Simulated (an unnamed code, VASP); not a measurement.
**Two plane-wave programs on Ir3C**

```
Ir C
1.0
     2.69465    0.00000    0.00000
    -1.34733    2.33364    0.00000
     0.00000    0.00000   21.27695
Ir C
3 1
Cartesian
  1.3473 0.7779 4.0000
  0.0000 1.5558 6.1385
  0.0000 0.0000 8.2770
  0.8982 -0.5186 11.5070
```

Alike in both runs: task single point; functional LDA; k mesh 12 × 12 × 1; occupations gaussian, width 0.1 eV; collinear spin.

```csv
,VASP,unnamed code
version,VASP 6.6.1,unnamed code
potentials or method,"VASP PAW LDA potentials, release 64 (Ir, C)","scalar-relativistic, plane waves, PAW"
plane-wave cutoff (eV),520,420
valence electrons in the cell,31,55
```

The unnamed code gave:

| Quantity | Value |
| --- | --- |
| gap on the k mesh at the Fermi level (eV) | none |
| rms of the force components (eV/Å) | 0.288 |
| net moment per atom (μB) | 0.04 |
| size of the moment on the site where the two differ most (μB) | 0.14 |

Q: Estimate VASP's values.

A: gap on the k mesh at the Fermi level (eV): none; rms of the force components (eV/Å): 0.315; net moment per atom (μB): 0.03; size of the moment on the site where the two differ most (μB): 0.07.

The unnamed code warns that its potentials were made for another functional, while VASP's fit it. LDA's correlation is that of Perdew and Zunger in VASP and of Perdew and Wang (1992) in the unnamed code. Site moments also hang on the region over which each program counts them. Atom by atom the forces differ by 0.052 eV/Å (rms over components). A gap of «none» marks a metal or a gap that the smearing closes. VASP's potentials hold 31 valence electrons a cell and the unnamed code's 55, so a difference there can come from the potentials and not from the codes. The unnamed code's warnings: seeded moment not kept.

Neither program's run includes spin-orbit coupling.

How long it took:

- unnamed code: 94 s of wall time on 1 thread of an Arm Neoverse V1, started by `dft run input.yaml --threads 1 --pin off --max-ram 3072MiB --backend cpu --events-out ev --progress --plain --runs-dir out`.

Each time is that of a single run on a host shared with other jobs, which can slow it. A time includes anything else that the run computed. The unnamed code was a development build. These times show the scale of the cost.
